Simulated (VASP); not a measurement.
Write the native input for VASP 6.6.1 that does the following.

- Task: single point
- Functional: LDA
- Potentials or basis: VASP PAW LDA potentials, release 64 (Pb_d, Se, Ca_sv)
- Cutoff: 400 eV
- k mesh: 6 × 6 × 1
- Occupations: gaussian, width 0.03 eV
- Spin: no spin polarisation
- Dipole correction: no
- Further INCAR settings: ALGO = Normal; EDIFF = 1e-06; NBANDS = 86

The structure of CaPbSe2 (an interface model) lies in POSCAR:

```
CaPbSe2
1.0
    4.0944066801      0.0000000000      0.0000000000
    0.0000000000      4.0944066801      0.0000000000
    0.0000000000      0.0000000000     23.8124534675
Pb Se Ca
4 8 4
Direct
    0.0000000000      0.0000000000      0.0004666072
    0.5000000000      0.5000000000      0.1272235643
    0.0000000000      1.0000000000      0.2558493220
    0.5000000000      0.5000000000      0.3826062792
    0.5000000000      0.5000000000     -0.0030789234
    0.0000000000      1.0000000000      0.1292038794
    0.5000000000      0.5000000000      0.2538690070
    0.0000000000      1.0000000000      0.3861518097
    0.5000000000      0.5000000000      0.5092273609
    0.0000000000      0.0000000000      0.6305972249
    0.5000000000      0.5000000000      0.7524756614
    0.0000000000      0.0000000000      0.8738455254
    0.0000000000      1.0000000000      0.5087035900
    0.5000000000      0.5000000000      0.6310775261
    0.0000000000      0.0000000000      0.7519953602
    0.5000000000      0.5000000000      0.8743692964
```

These files were run (other wordings do the same):

INCAR

```
SYSTEM = CaPbSe2
ALGO = Normal
EDIFF = 1E-6
ENCUT = 400
GGA = CA
GGA_COMPAT = .False.
ISIF = 2
ISMEAR = 0
LASPH = .True.
LCHARG = .False.
LREAL = .False.
LWAVE = .False.
NBANDS = 86
NELM = 120
PREC = Accurate
SIGMA = 0.03
```

KPOINTS

```
k-points
0
Gamma
  6 6 1
  0 0 0
```

Potentials or basis: VASP PAW LDA potentials, release 64 (Pb_d, Se, Ca_sv).

Run with:

```bash
$ cat potpaw_LDA.64/Pb_d/POTCAR potpaw_LDA.64/Se/POTCAR potpaw_LDA.64/Ca_sv/POTCAR > POTCAR
$ mpirun -np 1 vasp_std > vasp.out
```

Results of the run:

* Pressure: 3.2 GPa
* Largest force: 0.015 eV/Å
* Band gap on the k mesh: 0.39 eV

Caveat: spin-orbit coupling is left out, which moves the levels of the heavy elements.

Wall time 4.1 min on 1 thread of Intel(R) Xeon(R) Platinum 8375C CPU @ 2.90GHz (Ice Lake) (shared host), peak memory 0.39 GiB.
